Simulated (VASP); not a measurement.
# AlN: single point with r2SCAN

AlN, a slab with vacuum:

```xyz
2
Lattice="2.9600 0.0000 0.0000 -1.4800 2.5634 0.0000 0.0000 0.0000 28.0000" Properties=species:S:1:pos:R:3 pbc="T T T"
Al    0.0000    1.7090   14.4285
N     1.4800    0.8545   13.5715
```

* Program: VASP 6.6.1
* Task: single point
* Functional: r2SCAN
* Potentials or basis: VASP PAW PBE potentials, release 64 (Al, N)
* Cutoff: 580 eV
* k mesh: 9 × 9 × 1
* Occupations: gaussian, width 0.02 eV
* Spin: no spin polarisation
* Dipole correction: yes
* Further INCAR settings: ALGO = Normal; EDIFF = 1e-06; NBANDS = 11

The largest force is 5.514 eV/Å. The band gap on the k mesh is zero (filled and empty bands touch).

Forces in eV/Å, atoms in the order of the input:
```
Al   0.000  0.000 -5.514
N    0.000  0.000  5.514
```

Levels at points of the mesh, in eV from the Fermi level:
| k point | band 2 | band 3 | band 4 | band 5 | band 6 | band 7 |
| --- | --- | --- | --- | --- | --- | --- |
| (0.00, 0.00, 0.00) | -5.15 | -0.08 | 0.00 | 0.00 | 2.81 | 3.40 |

Run time: 2.4 min on 1 thread of Intel(R) Xeon(R) Processor (Emerald Rapids), with other jobs on the host, peak memory 0.4 GiB.

Caveat: the PAW data sets were made with another functional, which shifts forces and pressure a little.
